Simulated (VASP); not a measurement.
The system is LaMn3.

```
La Mn
1.0
     4.16474    0.00000    0.00000
     0.00000    4.16474    0.00000
     0.00000    0.00000    4.16474
La Mn
1 3
Direct
  0.00000 0.00000 0.00000
  0.00000 0.50000 0.50000
  0.50000 0.50000 0.00000
  0.50000 0.00000 0.50000
```

Base run:

```yaml
Program: VASP 6.6.1
Functional: PBE
Potentials_or_basis: VASP PAW PBE potentials, release 64 (La, Mn_pv)
Cutoff: 520 eV
k_mesh: 8 × 8 × 8
Occupations: gaussian, width 0.05 eV
Spin: collinear spin, ferromagnetic start
Starting_moments: "[0.0, 3.56, 3.56, 3.56] μB"
```

Its results: pressure 0.0 GPa; net moment 9.45 μB per cell; site moments La -0.22; Mn +3.18 μB.

**Question.** The run is repeated on the same cell with these changes: moments at the start from [0.0, 3.56, 3.56, 3.56] to [0.0, 0.5, 0.5, 0.5]. What comes out?

**Answer.** Pressure -10.3 GPa; net moment 0.24 μB per cell; site moments La +0.06; Mn +0.04 μB.

Caveats: the cell stands under tension (at least some runs).

Timing: of two timed runs behind this (PBE single point; inputs of 4 atoms), the shorter needed 8 min of wall time and the longer 9.2 min, on one MPI rank of Intel Xeon Platinum 8375C (Ice Lake). Launch command: `mpirun -np 1 vasp_std > vasp.out`. The hosts were shared with other jobs.
